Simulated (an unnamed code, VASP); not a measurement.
**CoH3 in VASP and in the unnamed code**

```
Co H
1.0
     1.95705    1.12990    3.34050
    -1.95705    1.12990    3.34050
     0.00000   -2.25981    3.34050
Co H
2 6
Direct
  0.00000 0.00000 0.00000
  0.50000 0.50000 0.50000
  0.93678 0.56322 0.25000
  0.25000 0.93678 0.56322
  0.56322 0.25000 0.93678
  0.06322 0.43678 0.75000
  0.75000 0.06322 0.43678
  0.43678 0.75000 0.06322
```

Change from the starting cell: species swapped into the AlH3 type (R-3c, No. 167).

Alike in both runs: functional PBE; k mesh 12 × 12 × 12; occupations gaussian, width 0.01 eV; no spin polarisation.

The unnamed code relaxed the structure, and its values are those at the end. VASP's run is a single point on that final structure, the one shown.

```csv
,VASP,unnamed code
version,VASP 6.6.1,unnamed code
potentials or method,"VASP PAW PBE potentials, release 64 (Co, H)","scalar-relativistic, plane waves, PAW"
plane-wave cutoff (eV),520,420
valence electrons in the cell,24,40
```

```csv
,VASP,unnamed code,unnamed code less VASP
gap on the k mesh at the Fermi level (eV),0.03,0.09,+0.069
least direct gap on the mesh (eV),0.06,0.12,+0.069
pressure (GPa),-0.3,0.0,+0.32
rms of the force components (eV/Å),0.004,0.000,-0.0039
```

VASP's potentials hold 24 valence electrons a cell and the unnamed code's 40, so a difference there can come from the potentials and not from the codes.

Run times:

- unnamed code: 31 s of wall time on 1 thread of an Intel Xeon Platinum 8488C (Sapphire Rapids), started by `dft run input.yaml --threads 1 --pin off --max-ram 2560MiB --backend cpu --events-out ev --progress --plain --runs-dir out`.

Each time is that of a single run on a shared host, so it is rough. The unnamed code's time covers its whole relaxation, of 3 steps. The unnamed code was a development build. These times show the scale of the cost.
